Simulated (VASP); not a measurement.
Cd: single point with PBE

Cd:

```xyz
1
Lattice="0.0000 2.3942 2.0516 2.3942 0.0000 2.0516 2.3942 2.3942 0.0000" Properties=species:S:1:pos:R:3 pbc="T T T"
Cd    0.0000    0.0000    0.0000
```

```json
{
 "Program": "VASP 6.6.1",
 "Task": "single point",
 "Functional": "PBE",
 "Potentials or basis": "VASP PAW PBE potentials, release 64 (Cd)",
 "Cutoff": "520 eV",
 "k mesh": "18 × 18 × 18",
 "Occupations": "gaussian, width 0.15 eV",
 "Spin": "no spin polarisation"
}
```

```
Pressure               : -0.6 GPa
Band gap on the k mesh : zero (bands 6 and 7 overlap by 3.36 eV)
```

Stress tensor (GPa, compression positive):
```
-1.26  0.00  0.00
 0.00 -1.26  0.00
 0.00  0.00  0.84
```

Levels at points of the mesh, in eV from the Fermi level:
| k point | band 3 | band 4 | band 5 | band 6 | band 7 | band 8 | band 9 | band 10 |
| --- | --- | --- | --- | --- | --- | --- | --- | --- |
| (0.00, 0.00, 0.00) | -8.79 | -8.71 | -8.45 | -8.27 | 13.92 | 14.32 | 14.45 | 14.45 |
| (0.50, 0.00, 0.00) | -8.77 | -8.37 | -8.18 | -2.01 | -1.36 | 10.37 | 11.12 | 14.41 |
| (0.50, 0.50, 0.00) | -8.27 | -8.17 | -8.17 | 0.86 | 3.22 | 5.03 | 5.03 | 8.77 |
| (0.50, 0.00, 0.50) | -8.33 | -8.33 | -8.10 | -1.22 | 0.12 | 7.26 | 7.76 | 11.44 |

It took 32 s on 1 thread of Intel(R) Xeon(R) 6975P-C (Granite Rapids), on a shared host, peak memory 0.24 GiB.
